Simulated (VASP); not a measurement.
# CuHS2 (Pmn2_1) in VASP: single point with PBE+U

Aim: the single point of CuHS2 with PBE+U.

Program: VASP 6.6.1. These are calculated values, not measurements. Logs are shortened: lines on timing, memory, paths and dates and some standing lists are left out, and cuts for length are marked.

## 1. The cell of the first run

It takes space group Pmn2_1 (No. 31, orthorhombic). Conventional cell: a = 3.329 Å, b = 4.964 Å, c = 5.541 Å, α = 90.00°, β = 90.00°, γ = 90.00°. Cu (site symmetry m) has 6 S at 2.19 to 2.39 Å and 4 H at 2.65 to 2.96 Å within 3.0 Å. S (site symmetry m) has 1 H at 1.86 Å and 3 Cu at 2.19 to 2.20 Å within 2.5 Å. Within 1.5 Å of S (site symmetry m) lie 1 H at 1.14 Å. Within 1.5 Å of H (site symmetry m) lie 1 S at 1.14 Å.

## 2. Single point, PBE+U, collinear spin

INCAR reads:

```
ALGO = Normal ; EDIFF = 1E-6
ENCUT = 520 ; GGA = PE
ISIF = 2 ; ISMEAR = 1
ISPIN = 2 ; LASPH = True
LCHARG = False ; LDAU = True
LDAUJ = 0 0 0 ; LDAUL = 2 -1 -1
LDAUPRINT = 1 ; LDAUTYPE = 2
LDAUU = 1.72 0 0 ; LMAXMIX = 4
LORBIT = 11 ; LREAL = Auto
LWAVE = False ; MAGMOM = 1 1 1 1 0 0 0 0 0 0 0 0 0 0 0 0
NBANDS = 66 ; NELM = 150
PREC = Accurate ; SIGMA = 0.129
```

KPOINTS reads:

```
k-points
0
Gamma
  3 3 5
```

POSCAR reads:

```
CuHS2
1.0
   -5.5409038200     -4.9639803700      0.0000000000
   -5.5409038200      4.9639803700      0.0000000000
    0.0000000000      0.0000000000     -3.3290337000
Cu S H
4 8 4
Direct
    0.8627400000      0.1372600000      0.0000000000
    0.3627400000      0.6372600000      0.0000000000
    0.8872600000      0.6127400000      0.5000000000
    0.3872600000      0.1127400000      0.5000000000
    0.5797500000      0.0782500000      0.0000000000
    0.0797500000      0.5782500000      0.0000000000
    0.8282500000      0.3297500000      0.5000000000
    0.3282500000      0.8297500000      0.5000000000
    0.6776250000      0.6767850000      0.0000000000
    0.1776250000      0.1767850000      0.0000000000
    0.9267850000      0.9276250000      0.5000000000
    0.4267850000      0.4276250000      0.5000000000
    0.6422530000      0.8298730000      0.0000000000
    0.1422530000      0.3298730000      0.0000000000
    0.5798730000      0.3922530000      0.5000000000
    0.0798730000      0.8922530000      0.5000000000
```

Potentials or basis: VASP PAW PBE potentials, release 64 (Cu, S, H).

On the command line:

```sh
> cat potpaw_PBE.64/Cu/POTCAR potpaw_PBE.64/S/POTCAR potpaw_PBE.64/H/POTCAR > POTCAR
> mpirun -np 1 vasp_std > vasp.out
```

OUTCAR:

```text
EDIFF = 1E-6
   ENCUT = 520
   GGA = PE
   ISIF = 2
   ISMEAR = 1
   ISPIN = 2
   LASPH = True
   LORBIT = 11
   LREAL = Auto
   NELM = 150
   PREC = Accurate

 ion  position               nearest neighbor table
   1  0.863  0.137  0.000-   7 2.19   7 2.19   5 2.20  11 2.29  11 2.29  10 2.39
   2  0.363  0.637  0.000-   8 2.19   8 2.19   6 2.20  12 2.29  12 2.29   9 2.39
   3  0.887  0.613  0.500-   6 2.19   6 2.19   7 2.20   9 2.29   9 2.29  11 2.39
   4  0.387  0.113  0.500-   5 2.19   5 2.19   8 2.20  10 2.29  10 2.29  12 2.39
   5  0.580  0.078  0.000-   4 2.19   4 2.19   1 2.20
   6  0.080  0.578  0.000-   3 2.19   3 2.19   2 2.20
   7  0.828  0.330  0.500-   1 2.19   1 2.19   3 2.20
   8  0.328  0.830  0.500-   2 2.19   2 2.19   4 2.20
   9  0.678  0.677  0.000-  13 1.14   3 2.29   3 2.29   2 2.39
  10  0.178  0.177  0.000-  14 1.14   4 2.29   4 2.29   1 2.39
  11  0.927  0.928  0.500-  16 1.14   1 2.29   1 2.29   3 2.39
  12  0.427  0.428  0.500-  15 1.14   2 2.29   2 2.29   4 2.39
  13  0.642  0.830  0.000-   9 1.14
  14  0.142  0.330  0.000-  10 1.14
  15  0.580  0.392  0.500-  12 1.14
  16  0.080  0.892  0.500-  11 1.14

  LATTYP: Found a base centered orthorhombic cell.
 ALAT       =     9.9279607400
 B/A-ratio  =     1.1162219443
 C/A-ratio  =     0.3353189831

  Lattice vectors:

 A1 = (   5.5409038200,  -4.9639803700,   0.0000000000)
 A2 = (  -5.5409038200,  -4.9639803700,   0.0000000000)
 A3 = (   0.0000000000,   0.0000000000,  -3.3290337000)

Analysis of symmetry for initial positions (statically):
=====================================================================
 Subroutine PRICEL returns following result:

  LATTYP: Found a simple orthorhombic cell.
 ALAT       =     3.3290337000
 B/A-ratio  =     1.4911174885
 C/A-ratio  =     1.6644180622
[... 12 lines left out ...]
 Subroutine GETGRP returns: Found  4 space group operations
 (whereof  2 operations were pure point group operations)
 out of a pool of  8 trial point group operations.

The static configuration has the point symmetry C_1h.
 The point group associated with its full space group is C_2v.

Analysis of symmetry for dynamics (positions and initial velocities):
=====================================================================
 Subroutine PRICEL returns following result:

  LATTYP: Found a simple orthorhombic cell.
 ALAT       =     3.3290337000
 B/A-ratio  =     1.4911174885
 C/A-ratio  =     1.6644180622
[... 12 lines left out ...]
 Subroutine GETGRP returns: Found  4 space group operations
 (whereof  2 operations were pure point group operations)
 out of a pool of  8 trial point group operations.

The dynamic configuration has the point symmetry C_1h.
 The point group associated with its full space group is C_2v.

Analysis of structural, dynamic, and magnetic symmetry:
=====================================================================
 Subroutine PRICEL returns following result:

  LATTYP: Found a simple orthorhombic cell.
 ALAT       =     3.3290337000
 B/A-ratio  =     1.4911174885
 C/A-ratio  =     1.6644180622
[... 12 lines left out ...]
 Subroutine GETGRP returns: Found  4 space group operations
 (whereof  2 operations were pure point group operations)
 out of a pool of  8 trial point group operations.

The overall configuration has the point symmetry C_1h.
 The point group associated with its full space group is C_2v.

 Subroutine INISYM returns: Found  4 space group operations
 (whereof  2 operations are pure point group operations),
 and found     2 'primitive' translations

[... 108 lines left out ...]
   ISMEAR =     1;   SIGMA  =   0.13  broadening in eV -4-tet -1-fermi 0-gaus
   EFERMI_NEDOS =   21; number of points for ismear=-14 and -15
   IALGO  =     38    algorithm
   IMIX   =      4    mixing-type and parameters
     AMIX     =   0.40;   BMIX     =  1.00
     AMIX_MAG =   1.60;   BMIX_MAG =  1.00
  volume/ion in A,a.u.               =      11.45        77.24
  Fermi-wavevector in a.u.,A,eV,Ry     =   1.320015  2.494467 23.707340  1.742440
  Thomas-Fermi vector in A             =   2.449872
   LORBIT       =     11    0 simple, 1 ext, 2 COOP (PROOUT), +10 PAW based schemes
 LDA+U is selected, type is set to LDAUTYPE =  2
   angular momentum for each species LDAUL =     2   -1   -1
   U (eV)           for each species LDAUU =   1.7  0.0  0.0
   J (eV)           for each species LDAUJ =   0.0  0.0  0.0
   GGA     = PE    functional components
   LHFCALC =     F    Hartree Fock is set to
   AEXX    =    0.0000 exact exchange contribution
   IVDW    =     0    specifies the selected vdW correction
   LEPSILON=     F    determine dielectric tensor
   LRPA    =     F    only Hartree local field effects (RPA)
 spin polarized calculation
 Methfessel and Paxton  Order N= 1 SIGMA  =   0.13
  energy-cutoff  :      520.00
  volume of cell :      183.13
 maximum number of plane-waves:      4948
   NGX = 27   NGY = 27   NGZ = 13

 number of electron      95.9999918 magnetization      -0.0029726

atom =   1  type =  1  l = 2

 onsite density matrix

spin component  1
[... 116 lines left out ...]
  o =  0.8753  v =  0.0000  0.0000  0.0000  0.0000  0.0000  0.0000  0.8763  0.0000  0.4819 -0.0000      0.0000  0.0000  0.0000  0.0000  0.0000  0.0000  0.0000  0.0000  0.0000  0.0000
  o =  0.8753  v = -0.0000  0.8763 -0.0000  0.4818  0.0000  0.0000  0.0000  0.0000  0.0000  0.0000      0.0000  0.0000  0.0000  0.0000  0.0000  0.0000  0.0000  0.0000  0.0000  0.0000
  o =  0.8822  v =  0.0000  0.0000  0.0000  0.0000  0.0000 -0.6921  0.0000 -0.5757  0.0000  0.4354      0.0000  0.0000  0.0000  0.0000  0.0000  0.0000  0.0000  0.0000  0.0000  0.0000
  o =  0.8822  v =  0.6921  0.0000  0.5757  0.0000 -0.4355  0.0000  0.0000  0.0000  0.0000  0.0000      0.0000  0.0000  0.0000  0.0000  0.0000  0.0000  0.0000  0.0000  0.0000  0.0000
  o =  0.9465  v =  0.0000  0.0000  0.0000  0.0000  0.0000  0.2616  0.0000 -0.7623 -0.0000 -0.5920      0.0000  0.0000  0.0000  0.0000  0.0000  0.0000  0.0000  0.0000  0.0000  0.0000
  o =  0.9465  v = -0.2615 -0.0000  0.7623  0.0000  0.5921  0.0000  0.0000  0.0000  0.0000  0.0000      0.0000  0.0000  0.0000  0.0000  0.0000  0.0000  0.0000  0.0000  0.0000  0.0000
  o =  0.9477  v =  0.0000  0.0000  0.0000  0.0000  0.0000 -0.0000  0.4819  0.0000 -0.8763 -0.0000      0.0000  0.0000  0.0000  0.0000  0.0000  0.0000  0.0000  0.0000  0.0000  0.0000
  o =  0.9477  v =  0.0000  0.4818  0.0000 -0.8763  0.0000  0.0000  0.0000  0.0000  0.0000  0.0000      0.0000  0.0000  0.0000  0.0000  0.0000  0.0000  0.0000  0.0000  0.0000  0.0000
  o =  0.9504  v =  0.0000  0.0000  0.0000  0.0000  0.0000 -0.6727 -0.0000  0.2958  0.0000 -0.6782      0.0000  0.0000  0.0000  0.0000  0.0000  0.0000  0.0000  0.0000  0.0000  0.0000
  o =  0.9504  v = -0.6728  0.0000  0.2959 -0.0000 -0.6781  0.0000  0.0000  0.0000  0.0000  0.0000      0.0000  0.0000  0.0000  0.0000  0.0000  0.0000  0.0000  0.0000  0.0000  0.0000

 number of electron      95.9999918 magnetization       0.0001665

 Free energy of the ion-electron system (eV)
  ---------------------------------------------------
  ext. energy  EPLUGINS =         0.00000000
  ---------------------------------------------------
  free energy    TOTEN  =       -50.76887175 eV

  energy without entropy =      -50.77217991  energy(sigma->0) =      -50.76997447

 E-fermi :   7.1980     XC(G=0): -11.2223

 val. band max:        7.1933544665   @ k =   0.0000   0.0000   0.4000
 cond. band min:       7.2214725820   @ k =   0.3333   0.3333   0.2000
 fundamental gap:      0.0281181156
 Fermi energy:         7.1980074878

 spin component 1

 k-point     1 :       0.0000    0.0000    0.0000
  band No.  band energies     occupation
      1      -9.4187      1.00000
      2      -8.1493      1.00000
      3      -8.1493      1.00000
      4      -7.4758      1.00000
      5      -6.6946      1.00000
      6      -6.6946      1.00000
[... 745 lines left out ...]
     59      13.6865      0.00000
     60      13.9437      0.00000
 Fermi energy:         7.1980074878

 spin component 2

 k-point     1 :       0.0000    0.0000    0.0000
  band No.  band energies     occupation
      1      -9.4187      1.00000
      2      -8.1493      1.00000
      3      -8.1493      1.00000
      4      -7.4758      1.00000
      5      -6.6946      1.00000
      6      -6.6946      1.00000
[... 745 lines left out ...]
     59      13.6865      0.00000
     60      13.9437      0.00000
 [bands above 60 left out]

------------------------ aborting loop because EDIFF is reached ----------------------------------------

  FORCE on cell =-STRESS in cart. coord.  units (eV):
  Direction    XX          YY          ZZ          XY          YZ          ZX
  --------------------------------------------------------------------------------------
  -------------------------------------------------------------------------------------
  Total       44.5915635     57.9482425     24.5959883      0.0000000      0.0000000      0.0000000
  in kB      390.1255812    506.9813657    215.1869875      0.0000000      0.0000000      0.0000000
  external PRESSURE =     370.7646448 kB  Pullay stress =       0.0000000 kB

 VOLUME and BASIS-vectors are now :
 -----------------------------------------------------------------------------
  energy-cutoff  :      520.00
  volume of cell :      183.13
      direct lattice vectors                 reciprocal lattice vectors
    -5.540903820 -4.963980370  0.000000000    -0.090237986 -0.100725620  0.000000000
    -5.540903820  4.963980370  0.000000000    -0.090237986  0.100725620  0.000000000
     0.000000000  0.000000000 -3.329033700     0.000000000  0.000000000 -0.300387467

 POSITION                                       TOTAL-FORCE (eV/Angst)
 -----------------------------------------------------------------------------------
     -5.54090     -3.60127      0.00000        -0.503455     -0.918774      0.000000
     -5.54090      1.36271      0.00000        -0.503455     -0.918774      0.000000
     -8.31136     -1.36271     -1.66452        -0.503455      0.918774      0.000000
     -2.77045     -1.36271     -1.66452        -0.503455      0.918774      0.000000
     -3.64591     -2.48944      0.00000        -0.585702      1.101966      0.000000
     -3.64591      2.47454      0.00000        -0.585702      1.101966      0.000000
[... 8 lines left out ...]
     -5.38646     -0.93134     -1.66452        -5.536885     -7.289250      0.000000
     -5.38646      4.03264     -1.66452        -5.536885     -7.289250      0.000000
 -----------------------------------------------------------------------------------
    total drift:                                0.002233      0.000000     -0.000001

  FREE ENERGIE OF THE ION-ELECTRON SYSTEM (eV)
  ---------------------------------------------------
  free  energy   TOTEN  =       -50.7688717471 eV

  energy  without entropy=      -50.7721799118  energy(sigma->0) =      -50.76997447

 total charge

# of ion       s       p       d       tot
------------------------------------------
    1        0.454   0.585   9.182  10.220
    2        0.454   0.585   9.182  10.220
    3        0.454   0.585   9.182  10.220
    4        0.454   0.585   9.182  10.220
    5        1.372   2.360   0.000   3.732
    6        1.372   2.360   0.000   3.732
[... 8 lines left out ...]
   15        0.730   0.105   0.000   0.836
   16        0.730   0.105   0.000   0.836
--------------------------------------------------
tot         15.721  22.275  36.727  74.722

 magnetization (x)

# of ion       s       p       d       tot
------------------------------------------
    1       -0.000  -0.000   0.000   0.000
    2       -0.000  -0.000   0.000   0.000
    3       -0.000  -0.000   0.000   0.000
    4       -0.000  -0.000   0.000   0.000
    5        0.000   0.000   0.000   0.000
    6        0.000   0.000   0.000   0.000
[... 8 lines left out ...]
   15        0.000   0.000   0.000   0.000
   16        0.000   0.000   0.000   0.000
--------------------------------------------------
tot          0.000   0.000   0.000   0.000
```

Wall time 11 min (1 thread of Intel Xeon Platinum 8375C at 2.90GHz (Ice Lake), shared host); peak memory 0.45 GiB.

Results:

```
Free energy                                           : -50.7689 eV
Pressure                                              : 37.1 GPa
Largest force                                         : 10.753 eV/Å
Band gap on the k mesh                                : zero (filled and empty bands overlap)
Net moment                                            : 0.00 μB per cell
Valence electrons inside the program's atomic spheres : Cu 10.22; S 3.73, 3.89 (each value once); H 0.84
```

Forces in eV/Å, atoms in the order of the input:
```
Cu  -0.503 -0.919  0.000
Cu  -0.503 -0.919  0.000
Cu  -0.503  0.919  0.000
Cu  -0.503  0.919  0.000
S   -0.586  1.102  0.000
S   -0.586  1.102  0.000
S   -0.586 -1.102  0.000
S   -0.586 -1.102  0.000
S    6.626 -8.468  0.000
S    6.626 -8.468  0.000
S    6.626  8.468  0.000
S    6.626  8.468  0.000
H   -5.537  7.289  0.000
H   -5.537  7.289  0.000
H   -5.537 -7.289  0.000
H   -5.537 -7.289  0.000
```

Stress tensor (GPa, compression positive):
```
39.01  0.00  0.00
 0.00 50.70  0.00
 0.00  0.00 21.52
```

Levels at points of the mesh, in eV from the Fermi level:
Spin up:
```
           k point  band 44  band 45  band 46  band 47  band 48  band 49  band 50  band 51  band 52  band 53
(0.00, 0.00, 0.00)    -0.38    -0.38    -0.17     0.09     0.41     0.41     0.91     0.97     0.98     4.18
```
Spin down:
```csv
k point,band 46,band 47,band 48,band 49,band 50,band 51
"(0.00, 0.00, 0.00)",-0.17,0.09,0.41,0.41,0.91,0.97
```

Eigenvalues of the final occupation matrices:
```csv
site,spin,trace,eigenvalues
site 1 d,1,4.60,0.88 0.88 0.95 0.95 0.95
site 1 d,2,4.60,0.88 0.88 0.95 0.95 0.95
site 2 d,1,4.60,0.88 0.88 0.95 0.95 0.95
site 2 d,2,4.60,0.88 0.88 0.95 0.95 0.95
site 3 d,1,4.60,0.88 0.88 0.95 0.95 0.95
site 3 d,2,4.60,0.88 0.88 0.95 0.95 0.95
site 4 d,1,4.60,0.88 0.88 0.95 0.95 0.95
site 4 d,2,4.60,0.88 0.88 0.95 0.95 0.95
```

Caveat: the k points lie up to 0.38 Å⁻¹ apart, too coarse for converged energies and pressures of a metal; forces of over 1 eV/Å act on the atoms, so gaps and moduli don't describe the material at rest.
